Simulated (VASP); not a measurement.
Fe:

```
CELL_PARAMETERS angstrom
2.86048 0.00000 0.00000
0.00000 2.86048 0.00000
0.00000 0.00000 2.86048
ATOMIC_POSITIONS crystal
Fe 0.00000 0.00000 0.00000
Fe 0.50000 0.50000 0.50000
```

Base run:

| Item | Value |
| --- | --- |
| Program | VASP 6.6.1 |
| Functional | PBEsol |
| Potentials or basis | VASP PAW PBE potentials, release 64 (Fe) |
| Cutoff | 600 eV |
| k mesh | 11 × 11 × 11 |
| Occupations | gaussian, width 0.1 eV |
| Spin | collinear spin, ferromagnetic start |
| Starting moments | [4.0, 4.0] μB |

Its results: pressure -14.4 GPa.

Task: The run is repeated on the same cell with these changes: spin from collinear spin, ferromagnetic start to no spin polarisation; further incar settings from ALGO = Normal; EDIFF = 1e-06; NBANDS = 19 to ALGO = Normal; EDIFF = 1e-06; NBANDS = 15. What comes out?

Result: Pressure -31.7 GPa.

Caveats: the cell stands under tension; the PAW data sets were made with another functional, which shifts forces and pressure a little.

Time and hardware: of two timed runs behind this (PBEsol single point; inputs of 2 atoms), the shorter took 12 s of wall time and the longer 37 s, on one MPI rank of Intel Xeon (Emerald Rapids) or Intel Xeon 8481C. Launch command: `mpirun -np 1 vasp_std > vasp.out`. The hosts were shared with other jobs, which can slow a run.
